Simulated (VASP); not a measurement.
# Sn in VASP: single point with PBE

Aim: the single point of Sn with PBE.

Everything below comes from runs of VASP 6.6.1. Logs are shortened: lines on timing, memory, paths and dates and some standing lists are left out, and cuts for length are marked.

### 1 The cell of the first run

The cell holds a slab with vacuum, 4 atoms: a = 4.706 Å, b = 4.706 Å, c = 17.803 Å, α = 90.00°, β = 90.00°, γ = 120.00°.

### 2 Single point, PBE

Input file INCAR:

```
SYSTEM = Sn
  PREC = Accurate
  ENCUT = 400
  EDIFF = 1E-6
  ISMEAR = -1
  SIGMA = 0.02
  LREAL = .FALSE.
  LASPH = .TRUE.
  NELM = 120
  ALGO = Normal
  ISIF = 2
  LWAVE = .FALSE.
  LCHARG = .FALSE.
  LDIPOL = .TRUE.
  IDIPOL = 3
  DIPOL = 0.5 0.5 0.500
  GGA = PE
  NBANDS = 36
  GGA_COMPAT = .FALSE.
  NELMDL = -8
```

Input file KPOINTS:

```
regular mesh
0
G
  6 6 1
  0 0 0
```

Input file POSCAR:

```
Sn
1.0
    4.7064645918      0.0000000000      0.0000000000
   -2.3532322959      4.0759178985      0.0000000000
    0.0000000000      0.0000000000     17.8035000000
Sn
4
Direct
    0.1666666667      0.3333333333      0.3636757943
    0.5000000000      1.0000000000      0.4160393476
    0.5000000000      1.0000000000      0.5839606246
    0.8333333333      0.6666666667      0.6363242341
```

Potentials or basis: VASP PAW PBE potentials, release 64 (Sn_d).

The run is started by

```
$ cat potpaw_PBE.64/Sn_d/POTCAR > POTCAR
$ mpirun -np 1 vasp_std > vasp.out
```

OUTCAR:

```text
SYSTEM = Sn
   PREC = Accurate
   ENCUT = 400
   EDIFF = 1E-6
   ISMEAR = -1
   LREAL = .FALSE.
   LASPH = .TRUE.
   NELM = 120
   ISIF = 2
   GGA = PE
   NELMDL = -8

 ion  position               nearest neighbor table
   1  0.167  0.333  0.364-   2 2.87   2 2.87   2 2.87
   2  0.500  0.000  0.416-   1 2.87   1 2.87   1 2.87   3 2.99
   3  0.500  0.000  0.584-   4 2.87   4 2.87   4 2.87   2 2.99
   4  0.833  0.667  0.636-   3 2.87   3 2.87   3 2.87

  LATTYP: Found a hexagonal cell.
 ALAT       =     4.7064645918
 C/A-ratio  =     3.7827757232

  Lattice vectors:

 A1 = (   4.7064645918,   0.0000000000,   0.0000000000)
 A2 = (  -2.3532322959,   4.0759178985,   0.0000000000)
 A3 = (   0.0000000000,   0.0000000000,  17.8035000000)

Analysis of symmetry for initial positions (statically):
=====================================================================
 Subroutine PRICEL returns:
 Original cell was already a primitive cell.

 Routine SETGRP: Setting up the symmetry group for a
 hexagonal supercell.

 Subroutine GETGRP returns: Found 12 space group operations
 (whereof  4 operations were pure point group operations)
 out of a pool of 24 trial point group operations.

The static configuration has the point symmetry C_2h.
 The point group associated with its full space group is D_3d.

Analysis of symmetry for dynamics (positions and initial velocities):
=====================================================================
 Subroutine PRICEL returns:
 Original cell was already a primitive cell.

 Routine SETGRP: Setting up the symmetry group for a
 hexagonal supercell.

 Subroutine GETGRP returns: Found 12 space group operations
 (whereof  4 operations were pure point group operations)
 out of a pool of 24 trial point group operations.

The dynamic configuration has the point symmetry C_2h.
 The point group associated with its full space group is D_3d.

 Subroutine INISYM returns: Found 12 space group operations
 (whereof  4 operations are pure point group operations),
 and found     1 'primitive' translations

----------------------------------------------------------------------------------------

                                     Primitive cell

  volume of cell :     341.5274

  direct lattice vectors                    reciprocal lattice vectors
     4.706464592  0.000000000  0.000000000     0.212473712  0.122671755  0.000000000
    -2.353232296  4.075917899  0.000000000     0.000000000  0.245343509  0.000000000
     0.000000000  0.000000000 17.803500000     0.000000000  0.000000000  0.056168731

[... 77 lines left out ...]
   POTIM  = 0.5000    time-step for ionic-motion
   TEBEG  =    0.0;   TEEND  =   0.0 temperature during run
   PSTRESS=    0.0 pullay stress
   NELECT =      56.0000    total number of electrons
   NUPDOWN=      -1.0000    fix difference up-down
   EMIN   =  10.00;   EMAX   =-10.00  energy-range for DOS
   EFERMI =   0.00;   METHOD = LEGACY
   ISMEAR =    -1;   SIGMA  =   0.02  broadening in eV -4-tet -1-fermi 0-gaus
   EFERMI_NEDOS =   21; number of points for ismear=-14 and -15
   IALGO  =     38    algorithm
   IMIX   =      4    mixing-type and parameters
     AMIX     =   0.40;   BMIX     =  1.00
     AMIX_MAG =   1.60;   BMIX_MAG =  1.00
  volume/ion in A,a.u.               =      85.38       576.19
  Fermi-wavevector in a.u.,A,eV,Ry     =   0.896043  1.693276 10.924029  0.802893
  Thomas-Fermi vector in A             =   2.018452
   LORBIT       =      0    0 simple, 1 ext, 2 COOP (PROOUT), +10 PAW based schemes
   GGA     = PE    functional components
   LHFCALC =     F    Hartree Fock is set to
   AEXX    =    0.0000 exact exchange contribution
   IVDW    =     0    specifies the selected vdW correction
   LEPSILON=     F    determine dielectric tensor
   LRPA    =     F    only Hartree local field effects (RPA)
 non-spin polarized calculation
  energy-cutoff  :      400.00
  volume of cell :      341.53
 maximum number of plane-waves:      6221
 NGX is ok and might be reduce to    32

 dipolmoment           0.000000      0.000000     -0.000000 electrons x Angstroem

 number of electron      55.9999999 magnetization

 dipolmoment           0.000000      0.000000      0.000004 electrons x Angstroem

 Free energy of the ion-electron system (eV)
  ---------------------------------------------------
  ext. energy  EPLUGINS =         0.00000000
  ---------------------------------------------------
  free energy    TOTEN  =       -14.08715857 eV

  energy without entropy =      -14.08531950  energy(sigma->0) =      -14.08623903

 E-fermi :  -0.4507     XC(G=0):  -4.4162

 val. band max:       -0.5055254052   @ k =   0.3333   0.3333   0.0000
 cond. band min:      -0.4111206284   @ k =   0.0000   0.0000   0.0000
 fundamental gap:      0.0944047768
 Fermi energy:        -0.4507357488

 k-point     1 :       0.0000    0.0000    0.0000
  band No.  band energies     occupation
      1     -21.7715      2.00000
      2     -21.7715      2.00000
      3     -21.7645      2.00000
      4     -21.7554      2.00000
      5     -21.7554      2.00000
      6     -21.6903      2.00000
[... 262 lines left out ...]
     35       4.4029      0.00000
     36       4.8221      0.00000

------------------------ aborting loop because EDIFF is reached ----------------------------------------

 vacuum level on the upper side and lower side of the slab       (xc-potential included)        -0.177        -0.177

  FORCE on cell =-STRESS in cart. coord.  units (eV):
  Direction    XX          YY          ZZ          XY          YZ          ZX
  --------------------------------------------------------------------------------------
  -------------------------------------------------------------------------------------
  Total       -0.4561919     -0.4561919     -0.0496993      0.0000000      0.0000000     -0.0000000
  in kB       -2.1400925     -2.1400925     -0.2331500      0.0000000      0.0000000     -0.0000000
  external PRESSURE =      -1.5044450 kB  Pullay stress =       0.0000000 kB

 VOLUME and BASIS-vectors are now :
 -----------------------------------------------------------------------------
  energy-cutoff  :      400.00
  volume of cell :      341.53
      direct lattice vectors                 reciprocal lattice vectors
     4.706464592  0.000000000  0.000000000     0.212473712  0.122671755  0.000000000
    -2.353232296  4.075917899  0.000000000     0.000000000  0.245343509  0.000000000
     0.000000000  0.000000000 17.803500000     0.000000000  0.000000000  0.056168731

 POSITION                                       TOTAL-FORCE (eV/Angst)
 -----------------------------------------------------------------------------------
      0.00000      1.35864      6.47470         0.000000      0.000000     -0.002938
      2.35323      0.00000      7.40696        -0.000000      0.000000      0.001453
      2.35323      0.00000     10.39654        -0.000000     -0.000000     -0.001453
      2.35323      2.71728     11.32880        -0.000000      0.000000      0.002938
 -----------------------------------------------------------------------------------
    total drift:                               -0.000000      0.000000      0.000663

  FREE ENERGIE OF THE ION-ELECTRON SYSTEM (eV)
  ---------------------------------------------------
  free  energy   TOTEN  =       -14.0871585688 eV

  energy  without entropy=      -14.0853194980  energy(sigma->0) =      -14.08623903

 vacuum level on the upper side and lower side of the slab         3.696         3.696
```

It took 1.9 min on 1 thread of Intel Xeon 8481C, shared host; peak memory 0.34 GiB.

Results:

```
Free energy            : -14.0872 eV
Band gap on the k mesh : zero (bands 28 and 29 overlap by 0.09 eV)
```

Forces in eV/Å, atoms in the order of the input:
```
Sn   0.000  0.000 -0.003
Sn   0.000  0.000  0.001
Sn   0.000  0.000 -0.001
Sn   0.000  0.000  0.003
```

Levels at points of the mesh, in eV from the Fermi level:
| k point | band 26 | band 27 | band 28 | band 29 | band 30 | band 31 |
| --- | --- | --- | --- | --- | --- | --- |
| (0.00, 0.00, 0.00) | -0.45 | 0.04 | 0.04 | 0.18 | 0.65 | 1.39 |
| (0.50, 0.00, 0.00) | -1.64 | -1.10 | -0.97 | 0.53 | 1.35 | 1.47 |

Caveat: spin-orbit coupling is left out, which moves the levels of the heavy elements.

The gap in the log of VASP goes by the Fermi energy; the results here count the filled bands.